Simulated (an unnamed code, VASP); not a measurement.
One calculation of Yb, two programs

```xyz
2
Lattice="3.9584 0.0198 -0.1579 -1.9620 3.3369 0.0549 -0.2600 -0.0457 6.3117" Properties=species:S:1:pos:R:3 pbc="T T T"
Yb   -0.0626    2.2184    1.5442
Yb    1.7901    1.0816    4.6486
```

Alike in both runs: task single point; functional LDA; k mesh 6 × 6 × 3; occupations fermi-dirac, width 0.1 eV; no spin polarisation.

|  | VASP | unnamed code |
| --- | --- | --- |
| version | VASP 6.6.1 | unnamed code |
| potentials or method | VASP PAW PBE potentials, release 64 (Yb), cutoff 520 eV | plane waves, PAW |
| valence electrons in the cell | 48 | 48 |

```csv
,VASP,unnamed code,unnamed code less VASP
pressure (GPa),-4.3,-4.4,-0.07
"traceless stress, the component that is largest in VASP (GPa)",0.55,0.61,+0.053
rms of the force components (eV/Å),0.011,0.011,+0.0003
```

VASP's potentials were made for PBE, not for LDA. LDA's correlation is that of Perdew and Zunger in VASP and of Perdew and Wang (1992) in the unnamed code. Atom by atom the forces differ by 0.001 eV/Å (rms over components). The unnamed code's warnings: stress scf threshold loose.

Neither program's run includes spin-orbit coupling.
